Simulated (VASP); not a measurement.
# SrTlBr3 (Pm-3m) in VASP: further runs, part 2 of 2

VASP 6.6.1.

## 4. Relaxation of cell and atoms, PBE

Input file INCAR:

```
SYSTEM = SrTlBr3
PREC = Accurate
ENCUT = 500
EDIFF = 1E-7
ISMEAR = 0
SIGMA = 0.1
LREAL = .False.
LASPH = .True.
NELM = 120
ALGO = Normal
ISIF = 3
LWAVE = .False.
LCHARG = .False.
GGA = PE
IBRION = 2
NSW = 90
EDIFFG = -0.04
GGA_COMPAT = .False.
NELMIN = 4
```

Input file KPOINTS:

```
Automatic mesh
0
Gamma
  4 4 4
  0 0 0
```

Input file POSCAR:

```
SrTlBr3
1.0
    5.5886888200      0.0000000000      0.0000000000
    0.0000000000      5.5886888200      0.0000000000
    0.0000000000      0.0000000000      5.5886888200
Sr Tl Br
1 1 3
Direct
    0.0000000000      0.0000000000      0.0000000000
    0.5000000000      0.5000000000      0.5000000000
    0.0000000000      0.5000000000      0.5000000000
    0.5000000000      0.0000000000      0.5000000000
    0.5000000000      0.5000000000      0.0000000000
```

Potentials or basis: VASP PAW PBE potentials, release 64 (Sr_sv, Tl_d, Br).

The run is started by

```
cat potpaw_PBE.64/Sr_sv/POTCAR potpaw_PBE.64/Tl_d/POTCAR potpaw_PBE.64/Br/POTCAR > POTCAR
mpirun -np 1 vasp_std > vasp.out
```

OUTCAR:

```text
SYSTEM = SrTlBr3
   PREC = Accurate
   ENCUT = 500
   EDIFF = 1E-7
   ISMEAR = 0
   LREAL = .False.
   LASPH = .True.
   NELM = 120
   ISIF = 3
   GGA = PE
   IBRION = 2
   NSW = 90
   EDIFFG = -0.04
   NELMIN = 4

 ion  position               nearest neighbor table
   1  0.000  0.000  0.000-   3 3.95   4 3.95   5 3.95   3 3.95   4 3.95   3 3.95   5 3.95   3 3.95
                             4 3.95   5 3.95   4 3.95   5 3.95
   2  0.500  0.500  0.500-   3 2.79   4 2.79   5 2.79   5 2.79   4 2.79   3 2.79
   3  0.000  0.500  0.500-   2 2.79   2 2.79   1 3.95   1 3.95   1 3.95   1 3.95
   4  0.500  0.000  0.500-   2 2.79   2 2.79   1 3.95   1 3.95   1 3.95   1 3.95
   5  0.500  0.500  0.000-   2 2.79   2 2.79   1 3.95   1 3.95   1 3.95   1 3.95

  LATTYP: Found a simple cubic cell.
 ALAT       =     5.5886888200

  Lattice vectors:

 A1 = (   5.5886888200,   0.0000000000,   0.0000000000)
 A2 = (   0.0000000000,   5.5886888200,   0.0000000000)
 A3 = (   0.0000000000,   0.0000000000,   5.5886888200)

Analysis of symmetry for initial positions (statically):
=====================================================================
 Subroutine PRICEL returns:
 Original cell was already a primitive cell.

 Routine SETGRP: Setting up the symmetry group for a
 simple cubic supercell.

 Subroutine GETGRP returns: Found 48 space group operations
 (whereof 48 operations were pure point group operations)
 out of a pool of 48 trial point group operations.

The static configuration has the point symmetry O_h .

Analysis of symmetry for dynamics (positions and initial velocities):
=====================================================================
 Subroutine PRICEL returns:
 Original cell was already a primitive cell.

 Routine SETGRP: Setting up the symmetry group for a
 simple cubic supercell.

 Subroutine GETGRP returns: Found 48 space group operations
 (whereof 48 operations were pure point group operations)
 out of a pool of 48 trial point group operations.
[... 100 lines left out ...]
   POTIM  = 0.5000    time-step for ionic-motion
   TEBEG  =    0.0;   TEEND  =   0.0 temperature during run
   PSTRESS=    0.0 pullay stress
   NELECT =      44.0000    total number of electrons
   NUPDOWN=      -1.0000    fix difference up-down
   EMIN   =  10.00;   EMAX   =-10.00  energy-range for DOS
   EFERMI =   0.00;   METHOD = LEGACY
   ISMEAR =     0;   SIGMA  =   0.10  broadening in eV -4-tet -1-fermi 0-gaus
   EFERMI_NEDOS =   21; number of points for ismear=-14 and -15
   IALGO  =     38    algorithm
   IMIX   =      4    mixing-type and parameters
     AMIX     =   0.40;   BMIX     =  1.00
     AMIX_MAG =   1.60;   BMIX_MAG =  1.00
  volume/ion in A,a.u.               =      34.91       235.59
  Fermi-wavevector in a.u.,A,eV,Ry     =   1.034147  1.954255 14.550899  1.069461
  Thomas-Fermi vector in A             =   2.168429
   LORBIT       =      0    0 simple, 1 ext, 2 COOP (PROOUT), +10 PAW based schemes
   GGA     = PE    functional components
   LHFCALC =     F    Hartree Fock is set to
   AEXX    =    0.0000 exact exchange contribution
   IVDW    =     0    specifies the selected vdW correction
   LEPSILON=     F    determine dielectric tensor
   LRPA    =     F    only Hartree local field effects (RPA)
 conjugate gradient relaxation of ions
 non-spin polarized calculation
 Gauss-broadening in eV      SIGMA  =   0.10
  energy-cutoff  :      500.00
  volume of cell :      174.55
 maximum number of plane-waves:      4468
 NGX is ok and might be reduce to    42

--------------------------------------- Ionic step        1  -------------------------------------------

 number of electron      44.0000000 magnetization

 Free energy of the ion-electron system (eV)
  ---------------------------------------------------
  ext. energy  EPLUGINS =         0.00000000
  ---------------------------------------------------
  free energy    TOTEN  =       -13.23201679 eV

  energy without entropy =      -13.22645721  energy(sigma->0) =      -13.22923700

------------------------ aborting loop because EDIFF is reached ----------------------------------------

  FORCE on cell =-STRESS in cart. coord.  units (eV):
  Direction    XX          YY          ZZ          XY          YZ          ZX
  --------------------------------------------------------------------------------------
  -------------------------------------------------------------------------------------
  Total        5.3020319      5.3020319      5.3020319     -0.0000000     -0.0000000      0.0000000
  in kB       48.6657179     48.6657179     48.6657179     -0.0000000     -0.0000000      0.0000000
  external PRESSURE =      48.6657179 kB  Pullay stress =       0.0000000 kB
[... 65 lines left out ...]
--------------------------------------- Ionic step        3  -------------------------------------------

 number of electron      43.9999991 magnetization

 Free energy of the ion-electron system (eV)
  ---------------------------------------------------
  ext. energy  EPLUGINS =         0.00000000
  ---------------------------------------------------
  free energy    TOTEN  =       -13.68119115 eV

  energy without entropy =      -13.67219494  energy(sigma->0) =      -13.67669304

 E-fermi :   2.1949     XC(G=0):  -7.3625

 val. band max:        2.1540379717   @ k =   0.2500   0.0000   0.0000
 cond. band min:       2.2355300310   @ k =   0.5000   0.5000   0.2500
 fundamental gap:      0.0814920594
 Fermi energy:         2.1948626202

 k-point     1 :       0.0000    0.0000    0.0000
  band No.  band energies     occupation
      1     -37.0967      2.00000
      2     -18.9426      2.00000
      3     -18.9426      2.00000
      4     -18.9426      2.00000
      5     -13.3029      2.00000
      6     -13.0272      2.00000
[... 311 lines left out ...]
  FREE ENERGIE OF THE ION-ELECTRON SYSTEM (eV)
  ---------------------------------------------------
  free  energy   TOTEN  =       -13.6811911478 eV

  energy  without entropy=      -13.6721949396  energy(sigma->0) =      -13.67669304

 reached required accuracy - stopping structural energy minimisation
```

OSZICAR:

```text
N       E                     dE             d eps       ncg     rms          rms(c)
DAV:   1     0.294040186348E+03    0.29404E+03   -0.20509E+04   520   0.145E+03
DAV:   2     0.777761834926E+01   -0.28626E+03   -0.28300E+03   670   0.286E+02
DAV:   3    -0.136295381537E+02   -0.21407E+02   -0.21234E+02   716   0.721E+01
[... 34 lines left out ...]
DAV:   7    -0.136811888929E+02    0.37244E-05   -0.29838E-05   752   0.251E-02    0.118E-02
DAV:   8    -0.136811904023E+02   -0.15094E-05   -0.14853E-06   822   0.600E-03    0.361E-03
DAV:   9    -0.136811909403E+02   -0.53805E-06   -0.10607E-06   866   0.481E-03    0.139E-03
DAV:  10    -0.136811910856E+02   -0.14525E-06   -0.98735E-08   498   0.173E-03    0.295E-04
DAV:  11    -0.136811911478E+02   -0.62192E-07   -0.18909E-08   464   0.754E-04
   3 F= -.13681191E+02 E0= -.13676693E+02  d E =-.449174E+00
```

CONTCAR:

```text
SrTlBr3
   1.00000000000000
     5.9507202266753367    0.0000000000000000    0.0000000000000000
    -0.0000000000000000    5.9507202266753367    0.0000000000000000
     0.0000000000000000   -0.0000000000000000    5.9507202266753367
  Sr              Tl              Br
     1     1     3
Direct
     0.0000000000000000    0.0000000000000000    0.0000000000000000
     0.5000000000000000    0.5000000000000000    0.5000000000000000
     0.0000000000000000    0.5000000000000000    0.5000000000000000
     0.5000000000000000    0.0000000000000000    0.5000000000000000
     0.5000000000000000    0.5000000000000000    0.0000000000000000

  0.00000000E+00  0.00000000E+00  0.00000000E+00
  0.00000000E+00  0.00000000E+00  0.00000000E+00
  0.00000000E+00  0.00000000E+00  0.00000000E+00
  0.00000000E+00  0.00000000E+00  0.00000000E+00
  0.00000000E+00  0.00000000E+00  0.00000000E+00
```

It took 2.7 min on 1 thread of Intel Xeon 8481C, shared host; peak memory 0.29 GiB.

What came out:

| Quantity | Value |
| --- | --- |
| Free energy | -13.6812 eV |
| Relaxed volume | 42.14 Å³/atom |
| Relaxed cell | a = 5.951 Å, b = 5.951 Å, c = 5.951 Å, α = 90.00°, β = 90.00°, γ = 90.00° |
| Space group after relaxing (to 0.1 Å) | Pm-3m (No. 221) |
| Energy gained by relaxing | 89.8 meV/atom |
| Ionic steps | 3 |
| Pressure after relaxing | -0.1 GPa |
| Band gap on the k mesh | zero (bands 22 and 23 overlap by 0.86 eV) |

Step by step:
| step | energy change (eV) | largest force (eV/Å) | pressure (GPa) | volume (Å³) |
| --- | --- | --- | --- | --- |
| 1 | 0.0000 | 0.0000 | 4.87 | 174.55 |
| 2 | -0.4357 | 0.0000 | 0.62 | 202.74 |
| 3 | -0.4492 | 0.0000 | -0.05 | 210.72 |

Final structure:
```cif
data_structure
_symmetry_space_group_name_H-M 'P 1'
_symmetry_Int_Tables_number 1
_cell_length_a 5.9507
_cell_length_b 5.9507
_cell_length_c 5.9507
_cell_angle_alpha 90.000
_cell_angle_beta 90.000
_cell_angle_gamma 90.000
_cell_volume 210.72
loop_
_atom_site_label
_atom_site_type_symbol
_atom_site_fract_x
_atom_site_fract_y
_atom_site_fract_z
_atom_site_occupancy
Sr1 Sr 0.00000 0.00000 0.00000 1
Tl1 Tl 0.50000 0.50000 0.50000 1
Br1 Br 0.00000 0.50000 0.50000 1
Br2 Br 0.50000 0.00000 0.50000 1
Br3 Br 0.50000 0.50000 0.00000 1
```

Levels at points of the mesh, in eV from the Fermi level:
```csv
k point,band 19,band 20,band 21,band 22,band 23,band 24,band 25,band 26
"(0.00, 0.00, 0.00)",-3.18,-3.02,-3.02,-3.02,-0.61,0.85,0.85,1.33
"(0.50, 0.00, 0.00)",-3.36,-3.11,-3.11,-1.17,0.70,1.38,1.39,1.93
"(0.50, 0.50, 0.00)",-3.40,-2.75,-2.59,-0.21,1.06,1.35,1.54,1.78
"(0.50, 0.50, 0.50)",-2.73,-2.58,-2.58,0.25,0.68,1.03,1.03,1.03
```

Caveat: the volume moved by over 15 % at a fixed basis, so the end points are rough; spin-orbit coupling is left out, which moves the levels of the heavy elements.

## 5. Overview

| task | cell | gap on the mesh (eV) | pressure (GPa) |
| --- | --- | --- | --- |
| single point | a = 5.589 Å, 5 atoms | none | 4.9 |
| single point | a = 5.908 Å, 5 atoms | none | 0.3 |
| relaxation of cell and atoms | relaxed from a = 5.589 Å, 5 atoms | none | -0.1 |

Alike in all rows: level PBE; potentials or basis VASP PAW PBE potentials, release 64 (Sr_sv, Tl_d, Br); no spin polarisation; k mesh 4 × 4 × 4; cutoff (eV) 500; smearing gaussian 0.1 eV.

Caveats: spin-orbit coupling is left out, which moves the levels of the heavy elements; the cell stands under pressure (at least some runs); the volume moved by over 15 % at a fixed basis, so the end points are rough (at least some runs).

Total energies depend on the potentials used, so only differences within one code and one set of settings carry meaning.

The gap in the log of VASP goes by the Fermi energy; the results here count the filled bands.